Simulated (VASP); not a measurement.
# C in VASP: notebook

Runs on C. Level: LDA. Tasks: vibrations by perturbation theory, elastic constants.

Everything below comes from runs of VASP 6.6.1. Logs are shortened: lines on timing, memory, paths and dates and some standing lists are left out, and cuts for length are marked.

### Step 1. The cell of the first run

The cell holds a slab with vacuum, 2 atoms: a = 2.445 Å, b = 2.445 Å, c = 8.696 Å, α = 90.00°, β = 90.00°, γ = 120.00°.

### Step 2. Vibrations by perturbation theory, LDA (phonons at volume x 1.02)

INCAR reads:

```
ALGO = Normal
EDIFF = 1E-8
ENCUT = 520
GGA = CA
IBRION = 8
ISIF = 2
ISMEAR = -1
LASPH = T
LCHARG = T
LREAL = F
LWAVE = F
NELM = 60
NSW = 1
PREC = Accurate
SIGMA = 0.15
```

KPOINTS reads:

```
k-points
0
Gamma
  18 18 6
```

POSCAR reads:

```
C
1.0
    2.4447409167      0.0000000000      0.0000000000
   -1.2223704584      2.1172077395      0.0000000000
    0.0000000000      0.0000000000      8.6961842972
C
2
Direct
    0.3333333333      0.6666666667      0.0000000000
    0.6666666667      0.3333333333      0.0000000000
```

Potentials or basis: VASP PAW LDA potentials, release 64 (C).

The run is started by

```sh
> cat potpaw_LDA.64/C/POTCAR > POTCAR
> mpirun -np 1 vasp_std > vasp.out
```

OUTCAR:

```text
EDIFF = 1E-8
   ENCUT = 520
   GGA = CA
   IBRION = 8
   ISIF = 2
   ISMEAR = -1
   LASPH = T
   LREAL = F
   NELM = 60
   NSW = 1
   PREC = Accurate

 ion  position               nearest neighbor table
   1  0.333  0.667  0.000-   2 1.41   2 1.41   2 1.41
   2  0.667  0.333  0.000-   1 1.41   1 1.41   1 1.41

  LATTYP: Found a hexagonal cell.
 ALAT       =     2.4447409167
 C/A-ratio  =     3.5570985203

  Lattice vectors:

 A1 = (   2.4447409167,   0.0000000000,   0.0000000000)
 A2 = (  -1.2223704584,   2.1172077395,   0.0000000000)
 A3 = (   0.0000000000,   0.0000000000,   8.6961842972)

Analysis of symmetry for initial positions (statically):
=====================================================================
 Subroutine PRICEL returns:
 Original cell was already a primitive cell.

 Routine SETGRP: Setting up the symmetry group for a
 hexagonal supercell.

 Subroutine GETGRP returns: Found 24 space group operations
 (whereof 24 operations were pure point group operations)
 out of a pool of 24 trial point group operations.

The static configuration has the point symmetry D_6h.

Analysis of symmetry for dynamics (positions and initial velocities):
=====================================================================
 Subroutine PRICEL returns:
 Original cell was already a primitive cell.

 Routine SETGRP: Setting up the symmetry group for a
 hexagonal supercell.

 Subroutine GETGRP returns: Found 24 space group operations
 (whereof 24 operations were pure point group operations)
 out of a pool of 24 trial point group operations.

The dynamic configuration has the point symmetry D_6h.

 Subroutine INISYM returns: Found 24 space group operations
 (whereof 24 operations are pure point group operations),
 and found     1 'primitive' translations

----------------------------------------------------------------------------------------

                                     Primitive cell

  volume of cell :      45.0117

  direct lattice vectors                    reciprocal lattice vectors
     2.444740917  0.000000000  0.000000000     0.409041299  0.236160104  0.000000000
    -1.222370458  2.117207739  0.000000000     0.000000000  0.472320208  0.000000000
     0.000000000  0.000000000  8.696184297     0.000000000  0.000000000  0.114992963

  length of vectors
     2.444740917  2.444740917  8.696184297     0.472320208  0.472320208  0.114992963

  position of ions in fractional coordinates (direct lattice)
     0.333333333  0.666666667  0.000000000
     0.666666667  0.333333333  0.000000000

  ion indices of the primitive-cell ions
   primitive index   ion index
                 1           1
                 2           2

----------------------------------------------------------------------------------------

 KPOINTS: k-points

Automatic generation of k-mesh.
 Grid dimensions read from file:
 generate k-points for:   18   18    6

 Generating k-lattice:

  Cartesian coordinates                     Fractional coordinates (reciprocal lattice)
     0.022724517  0.013120006  0.000000000     0.055555556  0.000000000  0.000000000
     0.000000000  0.026240012  0.000000000     0.000000000  0.055555556  0.000000000
     0.000000000  0.000000000  0.019165494     0.000000000  0.000000000  0.166666667

  Length of vectors
     0.026240012  0.026240012  0.019165494

  Shift w.r.t. Gamma in fractional coordinates (k-lattice)
     0.000000000  0.000000000  0.000000000

[... 75 lines left out ...]
   GGA     = CA    functional components
   LHFCALC =     F    Hartree Fock is set to
   AEXX    =    0.0000 exact exchange contribution
   IVDW    =     0    specifies the selected vdW correction
   LEPSILON=     F    determine dielectric tensor
   LRPA    =     F    only Hartree local field effects (RPA)
 non-spin polarized calculation
  energy-cutoff  :      520.00
  volume of cell :       45.01
 maximum number of plane-waves:      1235
   NGX =  9   NGY =  9   NGZ = 33

--------------------------------------- Ionic step        1  -------------------------------------------

 number of electron       7.9999999 magnetization

 Free energy of the ion-electron system (eV)
  ---------------------------------------------------
  ext. energy  EPLUGINS =         0.00000000
  ---------------------------------------------------
  free energy    TOTEN  =       -20.17641245 eV

  energy without entropy =      -20.17343117  energy(sigma->0) =      -20.17492181

 E-fermi :  -0.9084     XC(G=0):  -5.0231

 val. band max:       -1.8289714734   @ k =   0.3333   0.2778   0.0000
 cond. band min:      -0.9072178763   @ k =   0.3333   0.3333   0.5000
 fundamental gap:      0.9217535971
 Fermi energy:        -0.9084376428

 k-point     1 :       0.0000    0.0000    0.0000
  band No.  band energies     occupation
      1     -20.4131      2.00000
      2      -8.7227      2.00000
      3      -3.9352      2.00000
      4      -3.9352      2.00000
      5       2.2007      0.00000
      6       4.4406      0.00000
      7       5.9899      0.00000
      8       7.5208      0.00000
[... 243 lines left out ...]
 k-point    24 :       0.3889    0.1111    0.0000
  band No.  band energies     occupation
      1     -15.6643      2.00000
      2     -13.1027      2.00000
      3      -8.2038      2.00000
      4      -3.4962      2.00000
      5       1.2237      0.00000
      6       8.0425      0.00000
      7       8.8837      0.00000
      8      10.5652      0.00000

 [... further k-points ...]
[... 5 lines left out ...]
  --------------------------------------------------------------------------------------
  -------------------------------------------------------------------------------------
  Total        0.1366242      0.1366242     -0.0136116     -0.0000000      0.0000000     -0.0000000
  in kB        4.8631010      4.8631010     -0.4845028     -0.0000000      0.0000000     -0.0000000
  external PRESSURE =       3.0805664 kB  Pullay stress =       0.0000000 kB

 VOLUME and BASIS-vectors are now :
 -----------------------------------------------------------------------------
  energy-cutoff  :      520.00
  volume of cell :       45.01
      direct lattice vectors                 reciprocal lattice vectors
     2.444740917  0.000000000  0.000000000     0.409041299  0.236160104  0.000000000
    -1.222370458  2.117207739  0.000000000     0.000000000  0.472320208  0.000000000
     0.000000000  0.000000000  8.696184297     0.000000000  0.000000000  0.114992963

 POSITION                                       TOTAL-FORCE (eV/Angst)
 -----------------------------------------------------------------------------------
     -0.00000      1.41147      0.00000         0.000000      0.000000      0.000000
      1.22237      0.70574      0.00000        -0.000000      0.000000     -0.000000
 -----------------------------------------------------------------------------------
    total drift:                                0.000000     -0.000000      0.000000

  FREE ENERGIE OF THE ION-ELECTRON SYSTEM (eV)
  ---------------------------------------------------
  free  energy   TOTEN  =       -20.1764124480 eV

  energy  without entropy=      -20.1734311735  energy(sigma->0) =      -20.17492181

[... ionic steps 2 to 3 ...]

--------------------------------------- Ionic step        4  -------------------------------------------

------------------------ aborting loop because EDIFF is reached ----------------------------------------

[... ionic steps 5 to 5 ...]

--------------------------------------- Ionic step        6  -------------------------------------------

 Free energy of the ion-electron system (eV)
  ---------------------------------------------------
  ---------------------------------------------------
  free energy    TOTEN  =        -0.14132582 eV

  energy without entropy =       -0.14132582

------------------------ aborting loop because EDIFF is reached ----------------------------------------

 INTERNAL STRAIN TENSOR  FOR ION    1  DIRECTION 3   (eV/Angst):
 -----------------------------------------------------------------------------
     0.00035  0.00000  0.00000
     0.00000  0.00035  0.00000
    -0.00000  0.00000 -0.00077

 INTERNAL STRAIN TENSOR FOR ION    2 for displacements in x,y,z  (eV/Angst):
          X           Y           Z          XY          YZ          ZX
  --------------------------------------------------------------------------------
  x    -0.00000     0.00000    -0.00000    12.33644     0.00000     0.00000
  y    12.33644   -12.33644     0.00000     0.00000     0.00000     0.00000
  z     0.00000     0.00000     0.00000     0.00000     0.00000     0.00000

 SECOND DERIVATIVES (NOT SYMMETRIZED)
 ------------------------------------
               1X          1Y          1Z          2X          2Y          2Z
  1X   -55.740530    0.000000    0.000000   55.740530   -0.000000    0.000000
  1Y     0.000000  -55.740530    0.000000   -0.000000   55.740530    0.000000
  1Z    -0.000000   -0.000000  -17.700386    0.000000    0.000000   17.700386
  2X    55.740530   -0.000000    0.000000  -55.740530    0.000000    0.000000
  2Y    -0.000000   55.740530    0.000000    0.000000  -55.740530    0.000000
  2Z     0.000000    0.000000   17.700386   -0.000000   -0.000000  -17.700386

 Eigenvectors and eigenvalues of the dynamical matrix
 ----------------------------------------------------

   1 f  =   47.627928 THz   299.255098 2PiTHz 1588.696672 cm-1   196.973195 meV
             X         Y         Z           dx          dy          dz
     -0.000000  1.411472  0.000000     0.623719   -0.333128   -0.000000
      1.222370  0.705736  0.000000    -0.623719    0.333128    0.000000
[... 16 lines left out ...]
   5 f  =    0.000000 THz     0.000000 2PiTHz    0.000003 cm-1     0.000000 meV
             X         Y         Z           dx          dy          dz
     -0.000000  1.411472  0.000000    -0.000123    0.707107   -0.000000
      1.222370  0.705736  0.000000    -0.000123    0.707107    0.000000

   6 f/i=    0.000000 THz     0.000000 2PiTHz    0.000000 cm-1     0.000000 meV
             X         Y         Z           dx          dy          dz
     -0.000000  1.411472  0.000000    -0.707107   -0.000123    0.000000
      1.222370  0.705736  0.000000    -0.707107   -0.000123    0.000000

--------------------------------------------------------------------------------------------------------

 ELASTIC MODULI CONTR FROM IONIC RELAXATION (kBar)
 Direction    XX          YY          ZZ          XY          YZ          ZX
 --------------------------------------------------------------------------------
 XX         -97.1838     97.1838     -0.0000      0.0000      0.0000      0.0000
 YY          97.1838    -97.1838      0.0000      0.0000      0.0000      0.0000
 ZZ          -0.0000      0.0000     -0.0000      0.0000      0.0000      0.0000
 XY           0.0000      0.0000      0.0000    -97.1838      0.0000      0.0000
 YZ           0.0000      0.0000      0.0000      0.0000      0.0000      0.0000
 ZX           0.0000      0.0000      0.0000      0.0000      0.0000      0.0000
 --------------------------------------------------------------------------------
```

Run time: 12 min. Hardware: 1 thread of Oxide Virtual Turin-like, shared host; peak memory 0.49 GiB.

What came out:

| Quantity | Value |
| --- | --- |
| Highest phonon frequency at Γ | 1589 cm⁻¹ |

Phonon frequencies in cm⁻¹ (negative: imaginary):
```
              q point          frequencies
(0.000, 0.000, 0.000)  0 0 0 895 1589 1589
```

Caveat: the cell differs from its parent crystal (phonons at volume x 1.02).

### Step 3. Elastic constants, LDA

This run uses another cell than the first one, of 7.34 Å³/atom, 0.326 times its volume.

INCAR reads:

```
PREC = Accurate
ENCUT = 600
EDIFF = 1E-8
ISMEAR = -1
SIGMA = 0.15
LREAL = F
LASPH = T
NELM = 100
ALGO = Normal
ISIF = 3
LWAVE = F
LCHARG = F
GGA = CA
IBRION = 6
NFREE = 2
POTIM = 0.015
NSW = 1
```

KPOINTS reads:

```
regular mesh
0
Gamma
  18 18 14
```

POSCAR reads:

```
C
1.0
    2.4141814509      0.0000000000      0.0000000000
   -1.2070907254      2.0907424658      0.0000000000
    0.0000000000      0.0000000000      2.9070295990
C
2
Direct
    0.3333333333      0.6666666667      0.0000000000
    0.6666666667      0.3333333333      0.0000000000
```

Potentials or basis: VASP PAW LDA potentials, release 64 (C).

The run is started by

```sh
> cat potpaw_LDA.64/C/POTCAR > POTCAR
> mpirun -np 1 vasp_std > vasp.out
```

Wall time 15 min (1 thread of Oxide Virtual Turin-like, shared host); peak memory 0.35 GiB.

It converged, with:

- Voigt bulk modulus: 388 GPa
- Highest phonon frequency at Γ: 1634 cm⁻¹

Phonon frequencies in cm⁻¹ (negative: imaginary):
| q point | frequencies |
| --- | --- |
| (0.000, 0.000, 0.000) | 0 0 0 885 1634 1634 |

Elastic tensor in Voigt notation (GPa, in the Cartesian axes of the cell as first typed):
```
1346  302    7    0    0    0
 302 1346    7    0    0    0
   7    7  173    0    0    0
   0    0    0  -24    0    0
   0    0    0    0  -24    0
   0    0    0    0    0  522
```

Clamped-ion elastic tensor (GPa):
```
1395  253    7    0    0    0
 253 1395    7    0    0    0
   7    7  173    0    0    0
   0    0    0  -24    0    0
   0    0    0    0  -24    0
   0    0    0    0    0  571
```

Pressure term: the pressures along x, y and z are 18.8, 18.8 and 17.5 GPa, from the first "in kB" line of OUTCAR. That line isn't among those quoted here. By the convention of its IBRION = 6 tables, VASP leaves the pressure out of the nine constants of the upper-left block (C11, C12, …, C33). The slopes of stress against strain, which give the moduli and decide stability, include it. So each of those nine had the mean of the pressures along its two axes added, and the others, such as C44, are unchanged. For a stress that isn't hydrostatic this is approximate, and the constants may still be off by about 1.3 GPa. That makes C11 1346 GPa in place of 1327, and the Voigt bulk modulus 388 GPa in place of 370.

Caveat: the cell is under stress, which shifts elastic constants; the elastic tensor has a negative eigenvalue, so either the cell is unstable as it stands or the mesh is too thin.
